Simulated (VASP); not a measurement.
# Ga2Ge2Se3 (P4mm) in VASP: single point with PBE

Aim: the single point of Ga2Ge2Se3 with PBE.

Everything below comes from runs of VASP 6.6.1. Logs are shortened: lines on timing, memory, paths and dates and some standing lists are left out, and cuts for length are marked.

## (1) The cell of the first run

Symmetry: P4mm, No. 99, tetragonal system. The conventional cell has a = 4.940 Å, b = 4.940 Å, c = 6.212 Å, α = 90.00°, β = 90.00°, γ = 90.00°. Ga (site symmetry 4mm) has 8 Se at 2.80 to 3.53 Å and 4 Ge at 3.35 Å within 3.7 Å. Within 3.7 Å of Ga (site symmetry 4mm) lie 4 Ge at 2.79 Å and 6 Se at 2.80 to 3.16 Å. Ge (site symmetry 2mm) has 4 Se at 2.63 to 3.58 Å and 4 Ga at 2.79 to 3.35 Å and 4 Ge at 3.49 Å within 3.6 Å. Within 3.6 Å of Se (site symmetry 2mm) lie 2 Ge at 2.63 to 3.58 Å and 4 Ga at 2.80 Å and 6 Se at 3.08 to 3.49 Å. Within 4.0 Å of Se (site symmetry 4mm) lie 4 Ge at 3.02 Å and 6 Ga at 3.05 to 3.53 Å and 4 Se at 3.08 Å.

The cell was generated, and may not be a known phase.

## (2) Single point, PBE

Input file INCAR:

```
ALGO = Normal
EDIFF = 1E-6
ENCUT = 500
GGA = PE
GGA_COMPAT = False
ISIF = 2
ISMEAR = 0
LASPH = True
LCHARG = True
LELF = True
LREAL = False
LVHAR = True
LWAVE = False
NBANDS = 45
NELM = 120
PREC = Accurate
SIGMA = 0.15
```

Input file KPOINTS:

```
k-points
0
Gamma
  2 2 2
```

Input file POSCAR:

```
Ga2Ge2Se3
1.0
    4.9403735171      0.0000000000      0.0000000000
    0.0000000000      4.9403735171      0.0000000000
    0.0000000000      0.0000000000      6.2118868247
Ga Ge Se
2 2 3
Direct
    0.0000000000      0.0000000000      0.4225896109
    0.5000000000      0.5000000000      0.9966797297
    0.5000000000      0.0000000000      0.7862165847
    0.0000000000      0.5000000000      0.7862165847
    0.5000000000      0.0000000000      0.2099147035
    0.0000000000      0.5000000000      0.2099147035
    0.5000000000      0.5000000000      0.5056176932
```

Potentials or basis: VASP PAW PBE potentials, release 64 (Ga_d, Ge_d, Se).

On the command line:

```bash
$ cat potpaw_PBE.64/Ga_d/POTCAR potpaw_PBE.64/Ge_d/POTCAR potpaw_PBE.64/Se/POTCAR > POTCAR
$ mpirun -np 1 vasp_std > vasp.out
```

OUTCAR:

```text
EDIFF = 1E-6
   ENCUT = 500
   GGA = PE
   ISIF = 2
   ISMEAR = 0
   LASPH = True
   LREAL = False
   NELM = 120
   PREC = Accurate

 ion  position               nearest neighbor table
   1  0.000  0.000  0.423-   5 2.80   6 2.80   6 2.80   5 2.80
   2  0.500  0.500  0.997-   3 2.79   4 2.79   3 2.79   4 2.79   5 2.80   5 2.80   6 2.80   6 2.80

   3  0.500  0.000  0.786-   5 2.63   2 2.79   2 2.79
   4  0.000  0.500  0.786-   6 2.63   2 2.79   2 2.79
   5  0.500  0.000  0.210-   3 2.63   1 2.80   1 2.80   2 2.80   2 2.80
   6  0.000  0.500  0.210-   4 2.63   1 2.80   1 2.80   2 2.80   2 2.80
   7  0.500  0.500  0.506-

  LATTYP: Found a simple tetragonal cell.
 ALAT       =     4.9403735171
 C/A-ratio  =     1.2573718977

  Lattice vectors:

 A1 = (   4.9403735171,   0.0000000000,   0.0000000000)
 A2 = (   0.0000000000,   4.9403735171,   0.0000000000)
 A3 = (   0.0000000000,   0.0000000000,   6.2118868247)

Analysis of symmetry for initial positions (statically):
=====================================================================
 Subroutine PRICEL returns:
 Original cell was already a primitive cell.

 Routine SETGRP: Setting up the symmetry group for a
 simple tetragonal supercell.

 Subroutine GETGRP returns: Found  8 space group operations
 (whereof  8 operations were pure point group operations)
 out of a pool of 16 trial point group operations.

The static configuration has the point symmetry C_4v.

Analysis of symmetry for dynamics (positions and initial velocities):
=====================================================================
 Subroutine PRICEL returns:
 Original cell was already a primitive cell.

 Routine SETGRP: Setting up the symmetry group for a
 simple tetragonal supercell.

 Subroutine GETGRP returns: Found  8 space group operations
 (whereof  8 operations were pure point group operations)
 out of a pool of 16 trial point group operations.

The dynamic configuration has the point symmetry C_4v.

 Subroutine INISYM returns: Found  8 space group operations
 (whereof  8 operations are pure point group operations),
 and found     1 'primitive' translations

----------------------------------------------------------------------------------------

                                     Primitive cell

  volume of cell :     151.6153

  direct lattice vectors                    reciprocal lattice vectors
     4.940373517  0.000000000  0.000000000     0.202413845  0.000000000  0.000000000
     0.000000000  4.940373517  0.000000000     0.000000000  0.202413845  0.000000000
     0.000000000  0.000000000  6.211886825     0.000000000  0.000000000  0.160981684

  length of vectors
     4.940373517  4.940373517  6.211886825     0.202413845  0.202413845  0.160981684

  position of ions in fractional coordinates (direct lattice)
     0.000000000  0.000000000  0.422589611
     0.500000000  0.500000000  0.996679730
     0.500000000  0.000000000  0.786216585
     0.000000000  0.500000000  0.786216585
     0.500000000  0.000000000  0.209914703
     0.000000000  0.500000000  0.209914703
     0.500000000  0.500000000  0.505617693

  ion indices of the primitive-cell ions
   primitive index   ion index
                 1           1
                 2           2
                 3           3
                 4           4
                 5           5
                 6           6
                 7           7

----------------------------------------------------------------------------------------

 KPOINTS: k-points

Automatic generation of k-mesh.
 Grid dimensions read from file:
 generate k-points for:    2    2    2

 Generating k-lattice:

  Cartesian coordinates                     Fractional coordinates (reciprocal lattice)
     0.101206923  0.000000000  0.000000000     0.500000000  0.000000000  0.000000000
     0.000000000  0.101206923  0.000000000     0.000000000  0.500000000  0.000000000
     0.000000000  0.000000000  0.080490842     0.000000000  0.000000000  0.500000000

  Length of vectors
     0.101206923  0.101206923  0.080490842

  Shift w.r.t. Gamma in fractional coordinates (k-lattice)
     0.000000000  0.000000000  0.000000000

 Subroutine IBZKPT returns following result:
 ===========================================

 Found      6 irreducible k-points:

 Following reciprocal coordinates:
            Coordinates               Weight
  0.000000  0.000000  0.000000      1.000000
  0.500000  0.000000  0.000000      2.000000
  0.500000  0.500000  0.000000      1.000000
  0.000000  0.000000  0.500000      1.000000
  0.500000  0.000000  0.500000      2.000000
  0.500000  0.500000  0.500000      1.000000
   k-points           NKPTS =      6   k-points in BZ     NKDIM =      6   number of bands    NBANDS=     45
   number of dos      NEDOS =    301   number of ions     NIONS =      7
   total plane-waves  NPLWV =  62208
   dimension x,y,z NGX =    36 NGY =   36 NGZ =   48
   dimension x,y,z NGXF=    72 NGYF=   72 NGZF=   96
   ions per type =               2   2   3
   NGX,Y,Z   is equivalent  to a cutoff of  12.11, 12.11, 12.85 a.u.
   NGXF,Y,Z  is equivalent  to a cutoff of  24.23, 24.23, 25.69 a.u.
 SYSTEM =  unknown system
   PREC   = accura    normal or accurate (medium, high low for compatibility)
   ISTART =      0    job   : 0-new  1-cont  2-samecut
   ICHARG =      2    charge: 1-file 2-atom 10-const
   ISPIN  =      1    spin polarized calculation?
   LNONCOLLINEAR =      F non collinear calculations
   LSORBIT =      F    spin-orbit coupling
   LASPH  =      T    aspherical Exc in radial PAW
   ENCUT  =  500.0 eV  36.75 Ry    6.06 a.u.   9.01  9.01 11.33*2*pi/ulx,y,z
   NELM   =    120;   NELMIN=  2; NELMDL= -5     # of ELM steps
   EDIFF  = 0.1E-05   stopping-criterion for ELM
   LREAL  =      F    real-space projection
   EDIFFG = 0.1E-04   stopping-criterion for IOM
   NSW    =      0    number of steps for IOM
   IBRION =     -1    ionic relax: 0-MD 1-quasi-New 2-CG
   NFREE  =      0    steps in history (QN), initial steepest desc. (CG)
   ISIF   =      2    stress and relaxation
   ISYM   =      2    0-nonsym 1-usesym 2-fastsym
   POTIM  = 0.5000    time-step for ionic-motion
   TEBEG  =    0.0;   TEEND  =   0.0 temperature during run
   PSTRESS=    0.0 pullay stress
   NELECT =      72.0000    total number of electrons
   NUPDOWN=      -1.0000    fix difference up-down
   EMIN   =  10.00;   EMAX   =-10.00  energy-range for DOS
   EFERMI =   0.00;   METHOD = LEGACY
   ISMEAR =     0;   SIGMA  =   0.15  broadening in eV -4-tet -1-fermi 0-gaus
   EFERMI_NEDOS =   21; number of points for ismear=-14 and -15
   IALGO  =     38    algorithm
   IMIX   =      4    mixing-type and parameters
     AMIX     =   0.40;   BMIX     =  1.00
     AMIX_MAG =   1.60;   BMIX_MAG =  1.00
  volume/ion in A,a.u.               =      21.66       146.16
  Fermi-wavevector in a.u.,A,eV,Ry     =   1.277236  2.413627 22.195631  1.631333
  Thomas-Fermi vector in A             =   2.409847
   LORBIT       =      0    0 simple, 1 ext, 2 COOP (PROOUT), +10 PAW based schemes
   GGA     = PE    functional components
   LHFCALC =     F    Hartree Fock is set to
   AEXX    =    0.0000 exact exchange contribution
   IVDW    =     0    specifies the selected vdW correction
   LEPSILON=     F    determine dielectric tensor
   LRPA    =     F    only Hartree local field effects (RPA)
 non-spin polarized calculation
 Gauss-broadening in eV      SIGMA  =   0.15
  energy-cutoff  :      500.00
  volume of cell :      151.62
 maximum number of plane-waves:      3867
   NGX = 19   NGY = 19   NGZ = 23

 number of electron      72.0000027 magnetization

 Free energy of the ion-electron system (eV)
  ---------------------------------------------------
  ext. energy  EPLUGINS =         0.00000000
  ---------------------------------------------------
  free energy    TOTEN  =       -24.55772861 eV

  energy without entropy =      -24.52351705  energy(sigma->0) =      -24.54062283

 E-fermi :   4.8643     XC(G=0): -10.2568

 val. band max:        4.5879978411   @ k =   0.5000   0.0000   0.5000
 cond. band min:       4.9170535725   @ k =   0.5000   0.0000   0.0000
 fundamental gap:      0.3290557314
 Fermi energy:         4.8643152663

 k-point     1 :       0.0000    0.0000    0.0000
  band No.  band energies     occupation
      1     -20.0611      2.00000
      2     -20.0506      2.00000
      3     -20.0475      2.00000
      4     -20.0475      2.00000
      5     -20.0246      2.00000
      6     -20.0235      2.00000
[... 37 lines left out ...]
     44       9.2370      0.00000
     45       9.5940      0.00000

 k-point     2 :       0.5000    0.0000    0.0000
  band No.  band energies     occupation
      1     -20.0558      2.00000
      2     -20.0557      2.00000
      3     -20.0472      2.00000
      4     -20.0471      2.00000
      5     -20.0245      2.00000
      6     -20.0239      2.00000
[... 37 lines left out ...]
     44       9.4107      0.00000
     45       9.6319      0.00000

 k-point     3 :       0.5000    0.5000    0.0000
  band No.  band energies     occupation
      1     -20.0568      2.00000
      2     -20.0568      2.00000
      3     -20.0505      2.00000
      4     -20.0438      2.00000
      5     -20.0288      2.00000
      6     -20.0201      2.00000
[... 37 lines left out ...]
     44       9.2306      0.00000
     45      10.0324      0.00000

 k-point     4 :       0.0000    0.0000    0.5000
  band No.  band energies     occupation
      1     -20.0610      2.00000
      2     -20.0505      2.00000
      3     -20.0475      2.00000
      4     -20.0475      2.00000
      5     -20.0246      2.00000
      6     -20.0235      2.00000
[... 37 lines left out ...]
     44       8.6276      0.00000
     45       9.7410      0.00000

 k-point     5 :       0.5000    0.0000    0.5000
  band No.  band energies     occupation
      1     -20.0557      2.00000
      2     -20.0555      2.00000
      3     -20.0472      2.00000
      4     -20.0471      2.00000
      5     -20.0245      2.00000
      6     -20.0239      2.00000
[... 37 lines left out ...]
     44       9.6193      0.00000
     45       9.9965      0.00000

 k-point     6 :       0.5000    0.5000    0.5000
  band No.  band energies     occupation
      1     -20.0567      2.00000
      2     -20.0567      2.00000
      3     -20.0506      2.00000
      4     -20.0438      2.00000
      5     -20.0289      2.00000
      6     -20.0202      2.00000
[... 37 lines left out ...]
     44       8.9836      0.00000
     45       8.9836      0.00000

------------------------ aborting loop because EDIFF is reached ----------------------------------------

  FORCE on cell =-STRESS in cart. coord.  units (eV):
  Direction    XX          YY          ZZ          XY          YZ          ZX
  --------------------------------------------------------------------------------------
  -------------------------------------------------------------------------------------
  Total        0.2366564      0.2366564     -0.3062362      0.0000000      0.0000000      0.0000000
  in kB        2.5008387      2.5008387     -3.2361151      0.0000000      0.0000000      0.0000000
  external PRESSURE =       0.5885208 kB  Pullay stress =       0.0000000 kB

 VOLUME and BASIS-vectors are now :
 -----------------------------------------------------------------------------
  energy-cutoff  :      500.00
  volume of cell :      151.62
      direct lattice vectors                 reciprocal lattice vectors
     4.940373517  0.000000000  0.000000000     0.202413845  0.000000000  0.000000000
     0.000000000  4.940373517  0.000000000     0.000000000  0.202413845  0.000000000
     0.000000000  0.000000000  6.211886825     0.000000000  0.000000000  0.160981684

 POSITION                                       TOTAL-FORCE (eV/Angst)
 -----------------------------------------------------------------------------------
      0.00000      0.00000      2.62508         0.000000      0.000000      0.018805
      2.47019      2.47019      6.19126        -0.000000      0.000000     -0.009332
      2.47019      0.00000      4.88389        -0.000000      0.000000     -0.029134
      0.00000      2.47019      4.88389        -0.000000     -0.000000     -0.029134
      2.47019      0.00000      1.30397        -0.000000      0.000000      0.003441
      0.00000      2.47019      1.30397        -0.000000      0.000000      0.003441
      2.47019      2.47019      3.14084        -0.000000     -0.000000      0.041912
 -----------------------------------------------------------------------------------
    total drift:                                0.000000      0.000000     -0.001896

  FREE ENERGIE OF THE ION-ELECTRON SYSTEM (eV)
  ---------------------------------------------------
  free  energy   TOTEN  =       -24.5577286109 eV

  energy  without entropy=      -24.5235170548  energy(sigma->0) =      -24.54062283
```

Wall time 44 s (1 thread of Intel Xeon 8481C, shared host); peak memory 0.25 GiB.

Results:

```yaml
Free_energy: -24.5577 eV
Pressure: 0.1 GPa
Largest_force: 0.042 eV/Å
Band_gap_on_the_k_mesh: zero (bands 36 and 37 overlap by 1.64 eV)
```

Forces on the atoms (eV/Å):
```
Ga   0.000  0.000  0.019
Ga   0.000  0.000 -0.009
Ge   0.000  0.000 -0.029
Ge   0.000  0.000 -0.029
Se   0.000  0.000  0.003
Se   0.000  0.000  0.003
Se   0.000  0.000  0.042
```

Levels at points of the mesh, in eV from the Fermi level:
```csv
k point,band 32,band 33,band 34,band 35,band 36,band 37,band 38,band 39
"(0.00, 0.00, 0.00)",-2.35,-2.08,-1.53,-1.53,-1.09,-1.07,-1.07,1.44
"(0.50, 0.00, 0.00)",-3.23,-1.59,-0.98,-0.36,0.05,0.41,0.55,0.61
"(0.50, 0.50, 0.00)",-1.29,-0.70,-0.38,0.09,0.09,1.15,2.77,3.23
"(0.00, 0.00, 0.50)",-3.45,-1.69,-1.69,-1.53,0.57,0.73,0.73,0.98
"(0.50, 0.00, 0.50)",-2.72,-2.24,-1.74,-1.64,-0.49,-0.28,0.95,1.14
"(0.50, 0.50, 0.50)",-2.37,-2.37,-1.77,-0.63,-0.34,1.06,2.17,2.17
```

Caveat: the k points lie up to 0.64 Å⁻¹ apart, too coarse for converged energies and pressures of a metal.

The gap in the log of VASP goes by the Fermi energy; the results here count the filled bands.